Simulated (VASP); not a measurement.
# SiGe2 (R3m) in VASP: single point with PBE

Aim: the single point of SiGe2 with PBE.

All numbers are computed with VASP 6.6.1; they aren't measurements. Logs are shortened: lines on timing, memory, paths and dates and some standing lists are left out, and cuts for length are marked.

### Step 1. The cell of the first run

The structure is trigonal, space group R3m (No. 160). The conventional cell has a = 3.672 Å, b = 3.672 Å, c = 16.333 Å, α = 90.00°, β = 90.00°, γ = 120.00°. Within 3.4 Å of Si (site symmetry 3m) lie 6 Ge at 2.56 Å. Within 3.4 Å of Ge (site symmetry 3m) lie 3 Si at 2.56 Å and 4 Ge at 2.87 to 3.33 Å. Within 3.4 Å of Ge (site symmetry 3m) lie 3 Si at 2.56 Å and 4 Ge at 2.87 to 3.33 Å.

The cell was generated, and may not be a known phase.

### Step 2. Single point, PBE

INCAR reads:

```
SYSTEM = SiGe2
PREC = Accurate
ENCUT = 500
EDIFF = 1E-6
ISMEAR = 0
SIGMA = 0.2
LREAL = .False.
LASPH = .True.
NELM = 120
ALGO = Normal
ISIF = 2
LWAVE = .False.
LCHARG = .False.
GGA = PE
NBANDS = 23
GGA_COMPAT = .False.
```

KPOINTS reads:

```
regular mesh
0
Gamma
  7 7 7
  0 0 0
```

POSCAR reads:

```
SiGe2
1.0
    1.8359281098      1.0599735899      5.4444840595
   -1.8359281098      1.0599735899      5.4444840595
    0.0000000000     -2.1199471753      5.4444840604
Si Ge
1 2
Direct
    0.9999656970      0.9999656970      0.9999656970
    0.2451018723      0.2451018723      0.2451018723
    0.4209317507      0.4209317507      0.4209317507
```

Potentials or basis: VASP PAW PBE potentials, release 64 (Si, Ge_d).

The run is started by

```console
cat potpaw_PBE.64/Si/POTCAR potpaw_PBE.64/Ge_d/POTCAR > POTCAR
mpirun -np 1 vasp_std > vasp.out
```

OUTCAR:

```text
SYSTEM = SiGe2
   PREC = Accurate
   ENCUT = 500
   EDIFF = 1E-6
   ISMEAR = 0
   LREAL = .False.
   LASPH = .True.
   NELM = 120
   ISIF = 2
   GGA = PE

 ion  position               nearest neighbor table
   1  1.000  1.000  1.000-   3 2.56   3 2.56   3 2.56   2 2.56   2 2.56   2 2.56
   2  0.245  0.245  0.245-   1 2.56   1 2.56   1 2.56   3 2.87
   3  0.421  0.421  0.421-   1 2.56   1 2.56   1 2.56   2 2.87

  LATTYP: Found a trigonal (rhomboedric) cell.
 ALAT       =     5.8426520271
 COS(alpha) =     0.8025208292

  Lattice vectors:

 A1 = (   1.8359281098,   1.0599735899,   5.4444840595)
 A2 = (  -1.8359281098,   1.0599735899,   5.4444840595)
 A3 = (   0.0000000000,  -2.1199471753,   5.4444840604)

Analysis of symmetry for initial positions (statically):
=====================================================================
 Subroutine PRICEL returns:
 Original cell was already a primitive cell.

 Routine SETGRP: Setting up the symmetry group for a
 trigonal (rhombohedral) supercell.

 Subroutine GETGRP returns: Found  6 space group operations
 (whereof  6 operations were pure point group operations)
 out of a pool of 12 trial point group operations.

The static configuration has the point symmetry C_3v.

Analysis of symmetry for dynamics (positions and initial velocities):
=====================================================================
 Subroutine PRICEL returns:
 Original cell was already a primitive cell.

 Routine SETGRP: Setting up the symmetry group for a
 trigonal (rhombohedral) supercell.

 Subroutine GETGRP returns: Found  6 space group operations
 (whereof  6 operations were pure point group operations)
 out of a pool of 12 trial point group operations.

The dynamic configuration has the point symmetry C_3v.

 Subroutine INISYM returns: Found  6 space group operations
 (whereof  6 operations are pure point group operations),
 and found     1 'primitive' translations

----------------------------------------------------------------------------------------

                                     Primitive cell

  volume of cell :      63.5709

  direct lattice vectors                    reciprocal lattice vectors
     1.835928110  1.059973590  5.444484059     0.272341818  0.157236622  0.061224044
    -1.835928110  1.059973590  5.444484059    -0.272341818  0.157236622  0.061224044
     0.000000000 -2.119947175  5.444484060     0.000000000 -0.314473244  0.061224044
[... 78 lines left out ...]
   ISTART =      0    job   : 0-new  1-cont  2-samecut
   ICHARG =      2    charge: 1-file 2-atom 10-const
   ISPIN  =      1    spin polarized calculation?
   LNONCOLLINEAR =      F non collinear calculations
   LSORBIT =      F    spin-orbit coupling
   LASPH  =      T    aspherical Exc in radial PAW
   ENCUT  =  500.0 eV  36.75 Ry    6.06 a.u.  10.65 10.65 10.65*2*pi/ulx,y,z
   NELM   =    120;   NELMIN=  2; NELMDL= -5     # of ELM steps
   EDIFF  = 0.1E-05   stopping-criterion for ELM
   LREAL  =      F    real-space projection
[... 7 lines left out ...]
   TEBEG  =    0.0;   TEEND  =   0.0 temperature during run
   PSTRESS=    0.0 pullay stress
   NELECT =      32.0000    total number of electrons
   NUPDOWN=      -1.0000    fix difference up-down
   EMIN   =  10.00;   EMAX   =-10.00  energy-range for DOS
   EFERMI =   0.00;   METHOD = LEGACY
   ISMEAR =     0;   SIGMA  =   0.20  broadening in eV -4-tet -1-fermi 0-gaus
   EFERMI_NEDOS =   21; number of points for ismear=-14 and -15
   IALGO  =     38    algorithm
   IMIX   =      4    mixing-type and parameters
     AMIX     =   0.40;   BMIX     =  1.00
     AMIX_MAG =   1.60;   BMIX_MAG =  1.00
  volume/ion in A,a.u.               =      21.19       143.00
  Fermi-wavevector in a.u.,A,eV,Ry     =   1.302283  2.460957 23.074666  1.695940
  Thomas-Fermi vector in A             =   2.433361
   LORBIT       =      0    0 simple, 1 ext, 2 COOP (PROOUT), +10 PAW based schemes
   GGA     = PE    functional components
   LHFCALC =     F    Hartree Fock is set to
   AEXX    =    0.0000 exact exchange contribution
   IVDW    =     0    specifies the selected vdW correction
   LEPSILON=     F    determine dielectric tensor
   LRPA    =     F    only Hartree local field effects (RPA)
 non-spin polarized calculation
 Gauss-broadening in eV      SIGMA  =   0.20
  energy-cutoff  :      500.00
  volume of cell :       63.57
 maximum number of plane-waves:      1639
 NGX is ok and might be reduce to    48
   NGX = 21   NGY = 21   NGZ = 21

 number of electron      32.0000001 magnetization

 Free energy of the ion-electron system (eV)
  ---------------------------------------------------
  ext. energy  EPLUGINS =         0.00000000
  ---------------------------------------------------
  free energy    TOTEN  =       -13.49474424 eV

  energy without entropy =      -13.47739117  energy(sigma->0) =      -13.48606771

 E-fermi :   5.3781     XC(G=0): -10.1214

 val. band max:        5.3099929981   @ k =   0.4286   0.4286   0.4286
 cond. band min:       5.4245335143   @ k =   0.4286   0.4286   0.4286
 fundamental gap:      0.1145405162
 Fermi energy:         5.3780639170

 k-point     1 :       0.0000    0.0000    0.0000
  band No.  band energies     occupation
      1     -19.0931      2.00000
      2     -19.0708      2.00000
      3     -19.0708      2.00000
      4     -19.0612      2.00000
      5     -19.0612      2.00000
      6     -19.0507      2.00000
[... 613 lines left out ...]
     22      12.2795      0.00000
     23      12.9337      0.00000

 [... further k-points ...]

------------------------ aborting loop because EDIFF is reached ----------------------------------------

  FORCE on cell =-STRESS in cart. coord.  units (eV):
  Direction    XX          YY          ZZ          XY          YZ          ZX
  --------------------------------------------------------------------------------------
  -------------------------------------------------------------------------------------
  Total        0.0312442      0.0312442     -0.0211105      0.0000000     -0.0000000      0.0000000
  in kB        0.7874467      0.7874467     -0.5320473      0.0000000     -0.0000000      0.0000000
  external PRESSURE =       0.3476154 kB  Pullay stress =       0.0000000 kB

 VOLUME and BASIS-vectors are now :
 -----------------------------------------------------------------------------
  energy-cutoff  :      500.00
  volume of cell :       63.57
      direct lattice vectors                 reciprocal lattice vectors
     1.835928110  1.059973590  5.444484059     0.272341818  0.157236622  0.061224044
    -1.835928110  1.059973590  5.444484059    -0.272341818  0.157236622  0.061224044
     0.000000000 -2.119947175  5.444484060     0.000000000 -0.314473244  0.061224044

 POSITION                                       TOTAL-FORCE (eV/Angst)
 -----------------------------------------------------------------------------------
      0.00000      0.00000     16.33289         0.000000      0.000000      0.021259
      0.00000      0.00000      4.00336         0.000000     -0.000000     -0.015133
      0.00000      0.00000      6.87527         0.000000     -0.000000     -0.006126
 -----------------------------------------------------------------------------------
    total drift:                               -0.000000     -0.000000     -0.000407

  FREE ENERGIE OF THE ION-ELECTRON SYSTEM (eV)
  ---------------------------------------------------
  free  energy   TOTEN  =       -13.4947442413 eV

  energy  without entropy=      -13.4773911715  energy(sigma->0) =      -13.48606771
```

OSZICAR:

```text
N       E                     dE             d eps       ncg     rms          rms(c)
DAV:   1     0.229599302322E+03    0.22960E+03   -0.15322E+04  2330   0.326E+03
DAV:   2     0.220483319724E+02   -0.20755E+03   -0.19796E+03  2038   0.663E+02
DAV:   3    -0.123216656251E+02   -0.34370E+02   -0.33856E+02  2549   0.150E+02
DAV:   4    -0.136305671826E+02   -0.13089E+01   -0.13082E+01  2227   0.327E+01
DAV:   5    -0.136595864167E+02   -0.29019E-01   -0.29018E-01  2580   0.570E+00    0.356E+00
DAV:   6    -0.135076883894E+02    0.15190E+00   -0.14810E-01  2586   0.345E+00    0.197E+00
DAV:   7    -0.134961703457E+02    0.11518E-01   -0.70312E-02  2878   0.159E+00    0.764E-01
DAV:   8    -0.134948420772E+02    0.13283E-02   -0.11475E-02  2716   0.109E+00    0.117E-01
DAV:   9    -0.134946904059E+02    0.15167E-03   -0.10586E-03  2715   0.584E-01    0.748E-02
DAV:  10    -0.134947394897E+02   -0.49084E-04   -0.20814E-04  2712   0.197E-01    0.214E-02
DAV:  11    -0.134947445406E+02   -0.50509E-05   -0.30255E-05  2851   0.611E-02    0.546E-03
DAV:  12    -0.134947442413E+02    0.29929E-06   -0.28754E-06  2008   0.159E-02
   1 F= -.13494744E+02 E0= -.13486068E+02  d E =-.173531E-01
```

stdout:

```text
POSCAR found type information on POSCAR SiGe
 POSCAR found :  2 types and       3 ions
 scaLAPACK will be used
 LDA part: xc-table for (Slater+PW92), standard interpolation
 POSCAR, INCAR and KPOINTS ok, starting setup
 FFT: planning ... GRIDC
 FFT: planning ... GRID_SOFT
 FFT: planning ... GRID
 WAVECAR not read
 entering main loop
```

Wall time 1.7 min (1 thread of Intel Xeon 8481C, shared host); peak memory 0.33 GiB.

Results:

```
Free energy            : -13.4947 eV
Pressure               : 0.0 GPa
Largest force          : 0.021 eV/Å
Band gap on the k mesh : zero (bands 16 and 17 overlap by 2.99 eV)
```

Forces on the atoms (eV/Å):
```
Si   0.000  0.000  0.021
Ge   0.000  0.000 -0.015
Ge   0.000  0.000 -0.006
```

Stress tensor (GPa, compression positive):
```
 0.08  0.00  0.00
 0.00  0.08  0.00
 0.00  0.00 -0.05
```

The gap in the log of VASP goes by the Fermi energy; the results here count the filled bands.